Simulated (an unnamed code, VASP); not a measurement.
**Te2Mo in VASP and in the unnamed code**

```
Te Mo
1.0
     3.43127    0.00000    0.00000
    -1.71564    2.97157    0.00000
     0.00000    0.00000   24.96000
Te Mo
2 1
Direct
  0.66667 0.33333 0.29873
  0.66667 0.33333 0.44398
  0.33333 0.66667 0.37120
```

Alike in both runs: task single point; functional LDA; k mesh 12 × 12 × 1; occupations gaussian, width 0.04 eV; no spin polarisation.

|  | VASP | unnamed code |
| --- | --- | --- |
| version | VASP 6.6.1 | unnamed code |
| potentials or method | VASP PAW LDA potentials, release 64 (Te, Mo_sv), cutoff 400 eV | scalar-relativistic, plane waves, PAW |
| valence electrons in the cell | 26 | 46 |

The unnamed code gave:

* gap on the k mesh at the Fermi level (eV): 1.27
* least direct gap on the mesh (eV): 1.34
* rms of the force components (eV/Å): 0.044

**Question.** Which values does VASP return?

**Answer.** gap on the k mesh at the Fermi level (eV): 1.27; least direct gap on the mesh (eV): 1.34; rms of the force components (eV/Å): 0.036.

LDA's correlation is that of Perdew and Zunger in VASP and of Perdew and Wang (1992) in the unnamed code. VASP's potentials hold 26 valence electrons a cell and the unnamed code's 46, so a difference there can come from the potentials and not from the codes.

Neither program's run includes spin-orbit coupling.

Cost of the runs:

- unnamed code: 8 s of wall time on 2 threads of an Intel Xeon Platinum 8259CL (Skylake/Cascade Lake), started by `dft run input.yaml --threads 2 --pin off --max-ram 5120MiB --backend cpu --events-out ev --progress --plain --runs-dir out`.

Each time is that of a single run on a shared host, so it is rough. A time includes anything else that the run computed. The unnamed code was a development build.
